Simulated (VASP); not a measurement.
# Si3Ge: single point with PBE

Crystal: Si3Ge.

```
CELL_PARAMETERS angstrom
-2.57588 2.57588 2.56601
2.57588 -2.57588 2.56601
2.57588 2.57588 -2.56601
ATOMIC_POSITIONS crystal
Si 0.50000 0.00000 0.50000
Si 0.00000 0.50000 0.50000
Si 0.00000 0.00000 0.00000
Ge 0.50000 0.50000 0.00000
```

The cell was generated, and may not be a known phase.

```
Program             : VASP 6.6.1
Task                : single point
Functional          : PBE
Potentials or basis : VASP PAW PBE potentials, release 64 (Si, Ge_d)
Cutoff              : 500 eV
k mesh              : 6 × 6 × 6
Occupations         : gaussian, width 0.2 eV
Spin                : no spin polarisation
```

| Quantity | Value |
| --- | --- |
| Pressure | -0.1 GPa |
| Band gap on the k mesh | zero (bands 13 and 14 overlap by 3.26 eV) |

Stress tensor (GPa, compression positive):
```
-0.13  0.00  0.00
 0.00 -0.13  0.00
 0.00  0.00  0.08
```

Levels at points of the mesh, in eV from the Fermi level:
| k point | band 11 | band 12 | band 13 | band 14 | band 15 | band 16 |
| --- | --- | --- | --- | --- | --- | --- |
| (0.00, 0.00, 0.00) | -2.81 | -2.81 | -2.81 | -2.76 | -2.76 | 1.96 |
| (0.50, 0.00, 0.00) | -3.80 | -0.18 | -0.05 | 1.28 | 1.39 | 3.02 |
| (0.50, 0.50, 0.00) | -3.81 | -0.22 | -0.08 | 1.22 | 1.33 | 3.04 |
| (0.50, 0.50, 0.50) | -6.29 | 0.43 | 0.50 | 0.50 | 2.47 | 5.56 |

It took 21 s on 1 thread of Intel Xeon 8481C (shared host), peak memory 0.19 GiB.
